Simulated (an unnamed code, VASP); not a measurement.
# One calculation of MgO, two programs

POSCAR

```
MgO
1.0
    0.0000000000      2.3385959123      2.1021086852
    2.1021086852      0.0000000000      2.1021086852
    2.1021086852      2.3385959123      0.0000000000
Mg O
1 1
Direct
    0.0000000000      0.0000000000      0.0000000000
    0.5000000000      0.5000000000      0.5000000000
```

The input INCAR.step1:

```
SYSTEM = MgO
PREC = Accurate
ENCUT = 920
ISMEAR = 0
SIGMA = 0.05
LREAL = .FALSE.
LASPH = .TRUE.
NELM = 120
NBANDS = 15
GGA = PE
ALGO = Normal
EDIFF = 1E-5
LWAVE = .TRUE.
LCHARG = .FALSE.
GGA_COMPAT = .FALSE.
```

The input INCAR.step2:

```
SYSTEM = MgO
PREC = Accurate
ENCUT = 920
EDIFF = 1E-6
ISMEAR = 0
SIGMA = 0.05
LREAL = .FALSE.
LASPH = .TRUE.
NELM = 120
ALGO = Normal
ISIF = 2
LWAVE = .FALSE.
LCHARG = .TRUE.
METAGGA = R2SCAN
LMIXTAU = .TRUE.
LELF = .TRUE.
LVHAR = .TRUE.
NBANDS = 15
ISTART = 1
GGA_COMPAT = .FALSE.
```

The input KPOINTS:

```
Automatic mesh
0
G
  10 10 10
  0 0 0
```

Input for the unnamed code:

```yaml
crystal:
  lattice:
    - [0.0, 2.3385959123, 2.1021086852]
    - [2.1021086852, 0.0, 2.1021086852]
    - [2.1021086852, 2.3385959123, 0.0]
  atoms:
    - { symbol: Mg, position: [0.0, 0.0, 0.0] }
    - { symbol: O, position: [0.5, 0.5, 0.5] }
basis:
  ecutwfc: 500
kpoints:
  mp_grid: { grid: [10, 10, 10] }
hamiltonian:
  xc: r2scan
scf:
  occupations: { method: gaussian, width: 0.05 }
output:
  forces: true
  stress: true
  eigenvalues: true
```

Change from the starting cell: strain +0.1125 x Voigt [0, 1, 0, 0, 0, 0], atoms carried along.

Alike in both runs: task single point; functional r2SCAN; k mesh 10 × 10 × 10; occupations gaussian, width 0.05 eV; no spin polarisation.

|  | VASP | unnamed code |
| --- | --- | --- |
| version | VASP 6.6.1 | unnamed code |
| potentials or method | VASP PAW PBE potentials, release 64 (Mg_sv, O) | scalar-relativistic, plane waves, PAW |
| plane-wave cutoff (eV) | 920 | 500 |
| valence electrons in the cell | 16 | 16 |

VASP gave:

* gap on the k mesh at the Fermi level (eV): 4.53
* least direct gap on the mesh (eV): 4.53
* pressure (GPa): -11.2
* traceless stress, the component that is largest in VASP (GPa): -6.46

Task: Estimate the unnamed code's values.

Result: gap on the k mesh at the Fermi level (eV): 4.52; least direct gap on the mesh (eV): 4.52; pressure (GPa): -11.6; traceless stress, the component that is largest in VASP (GPa): -6.24.

VASP's potentials were made for PBE, not for r2SCAN.

Run times:

|  | unnamed code | VASP |
| --- | --- | --- |
| wall time | 3.7 s | not given |
| run on | 1 thread | 1 core |
| processor | Arm Neoverse V1 | Intel Xeon Platinum 8488C (Sapphire Rapids) |
| launch command | `dft run input.yaml --threads 1 --pin off --max-ram 2560MiB --backend cpu --events-out ev --progress --plain --runs-dir out` | `mpirun -np 1 vasp_std > vasp.out` |

Each run was timed once on a host shared with other jobs, which can slow it. A run may also have computed things that aren't shown. The unnamed code was a development build. These times show the scale of the cost.
